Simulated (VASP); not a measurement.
# VSiSeS in VASP: notebook

The runs below take VSiSeS through single point, with PBE+D3(BJ).

Everything below comes from runs of VASP 6.6.1. Logs are shortened: lines on timing, memory, paths and dates and some standing lists are left out, and cuts for length are marked.

**1. The cell of the first run**

The cell holds a slab with vacuum, 4 atoms: a = 3.221 Å, b = 3.221 Å, c = 20.357 Å, α = 90.00°, β = 90.00°, γ = 120.00°.

**2. Single point, PBE+D3(BJ), collinear spin, ferromagnetic start**

Contents of INCAR:

```
ALGO = Normal
DIPOL = 0.5 0.5 0.323
EDIFF = 1E-6
ENCUT = 400
GGA = PE
GGA_COMPAT = False
IDIPOL = 3
ISIF = 2
ISMEAR = 0
ISPIN = 2
IVDW = 12
LASPH = True
LCHARG = False
LDIPOL = True
LMAXMIX = 4
LORBIT = 11
LREAL = False
LWAVE = False
MAGMOM = 0.51 0 0 2
NBANDS = 26
NELM = 200
NELMDL = -8
PREC = Accurate
SIGMA = 0.1
```

Contents of KPOINTS:

```
k-points
0
Gamma
  9 9 1
```

Contents of POSCAR:

```
VSiSeS
1.0
    3.2205658309      0.0000000000      0.0000000000
   -1.6102829154      2.7890918241      0.0000000000
    0.0000000000      0.0000000000     20.3573880199
V S Se Si
1 1 1 1
Direct
    0.0000000000      0.0000000000      0.2773695587
    0.3333333333      0.6666666667      0.3466745347
    0.6666666667      0.3333333333      0.1964888617
    0.3333333333      1.0000000000      0.4694800733
```

Potentials or basis: VASP PAW PBE potentials, release 64 (V_sv, S, Se, Si).

Started as:

```
> cat potpaw_PBE.64/V_sv/POTCAR potpaw_PBE.64/S/POTCAR potpaw_PBE.64/Se/POTCAR potpaw_PBE.64/Si/POTCAR > POTCAR
> mpirun -np 1 vasp_std > vasp.out
```

OUTCAR:

```text
EDIFF = 1E-6
   ENCUT = 400
   GGA = PE
   ISIF = 2
   ISMEAR = 0
   ISPIN = 2
   IVDW = 12
   LASPH = True
   LORBIT = 11
   LREAL = False
   NELM = 200
   NELMDL = -8
   PREC = Accurate
 IVDW          = 12

 ion  position               nearest neighbor table
   1  0.000  0.000  0.277-   2 2.33   2 2.33   2 2.33   3 2.48   3 2.48   3 2.48
   2  0.333  0.667  0.347-   1 2.33   1 2.33   1 2.33   4 2.72
   3  0.667  0.333  0.196-   1 2.48   1 2.48   1 2.48
   4  0.333  0.000  0.469-   2 2.72

  LATTYP: Found a hexagonal cell.
 ALAT       =     3.2205658309
 C/A-ratio  =     6.3210594314

  Lattice vectors:

 A1 = (   3.2205658309,   0.0000000000,   0.0000000000)
 A2 = (  -1.6102829154,   2.7890918241,   0.0000000000)
 A3 = (   0.0000000000,   0.0000000000,  20.3573880199)

Analysis of symmetry for initial positions (statically):
=====================================================================
 Subroutine PRICEL returns:
 Original cell was already a primitive cell.

 Routine SETGRP: Setting up the symmetry group for a
 hexagonal supercell.

 Subroutine GETGRP returns: Found  1 space group operations
 (whereof  1 operations were pure point group operations)
 out of a pool of 24 trial point group operations.

The static configuration has the point symmetry C_1 .

Analysis of symmetry for dynamics (positions and initial velocities):
=====================================================================
 Subroutine PRICEL returns:
 Original cell was already a primitive cell.

 Routine SETGRP: Setting up the symmetry group for a
 hexagonal supercell.

 Subroutine GETGRP returns: Found  1 space group operations
 (whereof  1 operations were pure point group operations)
 out of a pool of 24 trial point group operations.

The dynamic configuration has the point symmetry C_1 .

Analysis of structural, dynamic, and magnetic symmetry:
=====================================================================
 Subroutine PRICEL returns:
 Original cell was already a primitive cell.

 Routine SETGRP: Setting up the symmetry group for a
 hexagonal supercell.

 Subroutine GETGRP returns: Found  1 space group operations
 (whereof  1 operations were pure point group operations)
 out of a pool of 24 trial point group operations.

The overall configuration has the point symmetry C_1 .

 Subroutine INISYM returns: Found  1 space group operations
 (whereof  1 operations are pure point group operations),
 and found     1 'primitive' translations

----------------------------------------------------------------------------------------

                                     Primitive cell

  volume of cell :     182.8593

  direct lattice vectors                    reciprocal lattice vectors
     3.220565831  0.000000000  0.000000000     0.310504443  0.179269824  0.000000000
    -1.610282915  2.789091824  0.000000000     0.000000000  0.358539648  0.000000000
     0.000000000  0.000000000 20.357388020     0.000000000  0.000000000  0.049122215

  length of vectors
     3.220565831  3.220565831 20.357388020     0.358539648  0.358539648  0.049122215

  position of ions in fractional coordinates (direct lattice)
     0.000000000  0.000000000  0.277369559
     0.333333333  0.666666667  0.346674535
     0.666666667  0.333333333  0.196488862
     0.333333333  0.000000000  0.469480073

  ion indices of the primitive-cell ions
   primitive index   ion index
                 1           1
                 2           2
                 3           3
                 4           4

----------------------------------------------------------------------------------------

 KPOINTS: k-points

[... 22 lines left out ...]
 Following reciprocal coordinates:
            Coordinates               Weight
  0.000000  0.000000  0.000000      1.000000
  0.111111  0.000000  0.000000      2.000000
  0.000000  0.111111  0.000000      2.000000
 -0.111111  0.111111  0.000000      2.000000
  0.222222 -0.000000  0.000000      2.000000
  0.000000  0.222222  0.000000      2.000000
[... 16 lines left out ...]
  0.333333  0.111111  0.000000      2.000000
 -0.111111  0.444444  0.000000      2.000000
 [... further k-points ...]
   k-points           NKPTS =     41   k-points in BZ     NKDIM =     41   number of bands    NBANDS=     26
   number of dos      NEDOS =    301   number of ions     NIONS =      4
   total plane-waves  NPLWV =  80640
   dimension x,y,z NGX =    24 NGY =   24 NGZ =  140
   dimension x,y,z NGXF=    48 NGYF=   48 NGZF=  280
   ions per type =               1   1   1   1
   NGX,Y,Z   is equivalent  to a cutoff of  12.39, 12.39, 11.43 a.u.
   NGXF,Y,Z  is equivalent  to a cutoff of  24.78, 24.78, 22.87 a.u.
 SYSTEM =  unknown system
   PREC   = accura    normal or accurate (medium, high low for compatibility)
   ISTART =      0    job   : 0-new  1-cont  2-samecut
   ICHARG =      2    charge: 1-file 2-atom 10-const
   ISPIN  =      2    spin polarized calculation?
   LNONCOLLINEAR =      F non collinear calculations
   LSORBIT =      F    spin-orbit coupling
   LASPH  =      T    aspherical Exc in radial PAW
   ENCUT  =  400.0 eV  29.40 Ry    5.42 a.u.   5.25  5.25 33.20*2*pi/ulx,y,z
   NELM   =    200;   NELMIN=  2; NELMDL= -8     # of ELM steps
   EDIFF  = 0.1E-05   stopping-criterion for ELM
   LREAL  =      F    real-space projection
   EDIFFG = 0.1E-04   stopping-criterion for IOM
   NSW    =      0    number of steps for IOM
   IBRION =     -1    ionic relax: 0-MD 1-quasi-New 2-CG
   NFREE  =      0    steps in history (QN), initial steepest desc. (CG)
   ISIF   =      2    stress and relaxation
   ISYM   =      2    0-nonsym 1-usesym 2-fastsym
   POTIM  = 0.5000    time-step for ionic-motion
   TEBEG  =    0.0;   TEEND  =   0.0 temperature during run
   PSTRESS=    0.0 pullay stress
   NELECT =      29.0000    total number of electrons
   NUPDOWN=      -1.0000    fix difference up-down
   EMIN   =  10.00;   EMAX   =-10.00  energy-range for DOS
   EFERMI =   0.00;   METHOD = LEGACY
   ISMEAR =     0;   SIGMA  =   0.10  broadening in eV -4-tet -1-fermi 0-gaus
   EFERMI_NEDOS =   21; number of points for ismear=-14 and -15
   IALGO  =     38    algorithm
   IMIX   =      4    mixing-type and parameters
     AMIX     =   0.40;   BMIX     =  1.00
     AMIX_MAG =   1.60;   BMIX_MAG =  1.00
  volume/ion in A,a.u.               =      45.71       308.50
  Fermi-wavevector in a.u.,A,eV,Ry     =   0.886139  1.674560 10.683869  0.785242
  Thomas-Fermi vector in A             =   2.007265
   LORBIT       =     11    0 simple, 1 ext, 2 COOP (PROOUT), +10 PAW based schemes
   GGA     = PE    functional components
   LHFCALC =     F    Hartree Fock is set to
   AEXX    =    0.0000 exact exchange contribution
   IVDW    =    12    specifies the selected vdW correction
   LEPSILON=     F    determine dielectric tensor
   LRPA    =     F    only Hartree local field effects (RPA)
 spin polarized calculation
 Gauss-broadening in eV      SIGMA  =   0.10
  energy-cutoff  :      400.00
  volume of cell :      182.86
 maximum number of plane-waves:      3339
 NGX is ok and might be reduce to    24
   NGX = 11   NGY = 11   NGZ = 67

 dipolmoment           0.000000      0.000000      0.165255 electrons x Angstroem

 number of electron      29.0000012 magnetization       0.0000878

 number of electron      29.0000012 magnetization      -0.0001442

 dipolmoment           0.000000      0.000000     -0.043309 electrons x Angstroem

 Free energy of the ion-electron system (eV)
  ---------------------------------------------------
  ext. energy  EPLUGINS =         0.00000000
  ---------------------------------------------------
  free energy    TOTEN  =       -22.68110306 eV

  energy without entropy =      -22.66923446  energy(sigma->0) =      -22.67516876

 E-fermi :  -0.0091     XC(G=0):  -4.9042

 val. band max:       -0.0613483902   @ k =  -0.3333  -0.4444   0.0000
 cond. band min:       0.0091408684   @ k =  -0.4444  -0.2222   0.0000
 fundamental gap:      0.0704892586
 Fermi energy:        -0.0091183729

 spin component 1

 k-point     1 :       0.0000    0.0000    0.0000
  band No.  band energies     occupation
      1     -64.7037      1.00000
      2     -38.5789      1.00000
      3     -38.5643      1.00000
      4     -38.4684      1.00000
      5     -14.9656      1.00000
      6     -13.9676      1.00000
[... 685 lines left out ...]
     25       7.4821      0.00000
     26       7.9030      0.00000

 [... further k-points ...]

 spin component 2

 k-point     1 :       0.0000    0.0000    0.0000
  band No.  band energies     occupation
      1     -64.7037      1.00000
      2     -38.5789      1.00000
      3     -38.5643      1.00000
      4     -38.4684      1.00000
      5     -14.9656      1.00000
      6     -13.9676      1.00000
[... 685 lines left out ...]
     25       7.4880      0.00000
     26       7.9048      0.00000

 [... further k-points ...]

------------------------ aborting loop because EDIFF is reached ----------------------------------------

 vacuum level on the upper side and lower side of the slab       (xc-potential included)        -0.423         0.424

 Edisp (eV)   -1.44517

 E8    (eV) :    -0.6255

  FORCE on cell =-STRESS in cart. coord.  units (eV):
  Direction    XX          YY          ZZ          XY          YZ          ZX
  --------------------------------------------------------------------------------------
  -------------------------------------------------------------------------------------
  Total      -2.87580    -3.03039    -1.35580     0.29429    -0.95094     0.70958
  in kB     -25.19723   -26.55165   -11.87921     2.57847    -8.33191     6.21720
  external pressure =      -21.21 kB  Pullay stress =        0.00 kB

 VOLUME and BASIS-vectors are now :
 -----------------------------------------------------------------------------
  energy-cutoff  :      400.00
  volume of cell :      182.86
      direct lattice vectors                 reciprocal lattice vectors
     3.220565831  0.000000000  0.000000000     0.310504443  0.179269824  0.000000000
    -1.610282915  2.789091824  0.000000000     0.000000000  0.358539648  0.000000000
     0.000000000  0.000000000 20.357388020     0.000000000  0.000000000  0.049122215

 POSITION                                       TOTAL-FORCE (eV/Angst)
 -----------------------------------------------------------------------------------
      0.00000      0.00000      5.64652        -0.125345      0.011814     -0.013076
     -0.00000      1.85939      7.05739        -0.124765      0.322133      0.561385
      1.61028      0.92970      4.00000         0.016691      0.017830     -0.030420
      1.07352      0.00000      9.55739         0.233419     -0.351778     -0.517888
 -----------------------------------------------------------------------------------
    total drift:                               -0.000005     -0.000013     -0.001435

  FREE ENERGIE OF THE ION-ELECTRON SYSTEM (eV)
  ---------------------------------------------------
  free  energy   TOTEN  =       -24.1262709350 eV

  energy  without entropy=      -24.1144023314  energy(sigma->0) =      -24.12033663

 vacuum level on the upper side and lower side of the slab         4.010         4.927

 total charge

# of ion       s       p       d       tot
------------------------------------------
    1        2.241   6.232   3.093  11.567
    2        1.348   2.359   0.000   3.706
    3        1.485   2.310   0.054   3.849
    4        0.934   0.524   0.000   1.459
--------------------------------------------------
tot          6.007  11.425   3.147  20.580

 magnetization (x)

# of ion       s       p       d       tot
------------------------------------------
    1        0.000   0.000  -0.000   0.000
    2       -0.000   0.000   0.000  -0.000
    3       -0.000  -0.000   0.000  -0.000
    4       -0.000  -0.000   0.000  -0.000
--------------------------------------------------
tot         -0.000  -0.000  -0.000  -0.000
```

Wall time 6.1 min (1 thread of Intel Xeon 6975P-C (Granite Rapids), shared host); peak memory 0.47 GiB.

Results:

| Quantity | Value |
| --- | --- |
| Free energy | -24.1263 eV |
| Largest force | 0.668 eV/Å |
| Net moment | 0.00 μB per cell |
| Valence electrons inside the program's atomic spheres | V 11.57; S 3.71; Se 3.85; Si 1.46 |
| Dispersion energy per atom | -0.361 eV |

Forces in eV/Å, atoms in the order of the input:
```
V   -0.125  0.012 -0.013
S   -0.125  0.322  0.561
Se   0.017  0.018 -0.030
Si   0.233 -0.352 -0.518
```

With open d or f shells a metallic result of PBE can be an artefact of self-interaction; +U or a hybrid may open a gap.

**3. Single point, PBE+D3(BJ), collinear spin, ferromagnetic start**

Contents of INCAR:

```
SYSTEM = VSiSeS
PREC = Accurate
ENCUT = 400
EDIFF = 1E-6
ISMEAR = 0
SIGMA = 0.1
LREAL = .False.
LASPH = .True.
NELM = 200
ALGO = Normal
ISIF = 2
LWAVE = .False.
LCHARG = .False.
ISPIN = 2
MAGMOM = 0.51 0 0 2
LORBIT = 11
LMAXMIX = 4
LDIPOL = .True.
IDIPOL = 3
DIPOL = 0.5 0.5 0.323
GGA = PE
IVDW = 12
NBANDS = 26
GGA_COMPAT = .False.
NELMDL = -8
```

Contents of KPOINTS:

```
Automatic mesh
0
Gamma
  9 9 1
  0 0 0
```

POSCAR: that of step 2 with these lines changed.

```diff
@@ -11,2 +11,2 @@
     0.6666666667      0.3333333333      0.1964888617
-    0.3333333333      1.0000000000      0.4694800733
+    0.3333333333      0.8333333333      0.4694800733
```

Potentials or basis: VASP PAW PBE potentials, release 64 (V_sv, S, Se, Si).

Started as:

```
> cat potpaw_PBE.64/V_sv/POTCAR potpaw_PBE.64/S/POTCAR potpaw_PBE.64/Se/POTCAR potpaw_PBE.64/Si/POTCAR > POTCAR
> mpirun -np 1 vasp_std > vasp.out
```

Wall time 7.4 min (1 thread of Intel Xeon 6975P-C (Granite Rapids), shared host); peak memory 0.46 GiB.

It converged, with:

```
Free energy                                           : -24.3574 eV
Largest force                                         : 0.828 eV/Å
Net moment                                            : 0.00 μB per cell
Valence electrons inside the program's atomic spheres : V 11.57; S 3.71; Se 3.85; Si 1.47
Dispersion energy per atom                            : -0.358 eV
```

Forces in eV/Å, atoms in the order of the input:
```
V   -0.051  0.044  0.045
S   -0.133  0.269  0.719
Se   0.004  0.002 -0.020
Si   0.180 -0.316 -0.743
```

Levels at points of the mesh, in eV from the Fermi level:
Spin up:
| k point | band 11 | band 12 | band 13 | band 14 | band 15 | band 16 | band 17 | band 18 |
| --- | --- | --- | --- | --- | --- | --- | --- | --- |
| (0.00, 0.00, 0.00) | -2.91 | -0.79 | -0.21 | -0.20 | 0.46 | 0.47 | 1.11 | 3.13 |
Spin down:
```
           k point  band 10  band 11  band 12  band 13  band 14  band 15  band 16  band 17  band 18  band 19
(0.00, 0.00, 0.00)    -2.92    -2.91    -0.79    -0.21    -0.20     0.46     0.47     1.11     3.13     3.14
```
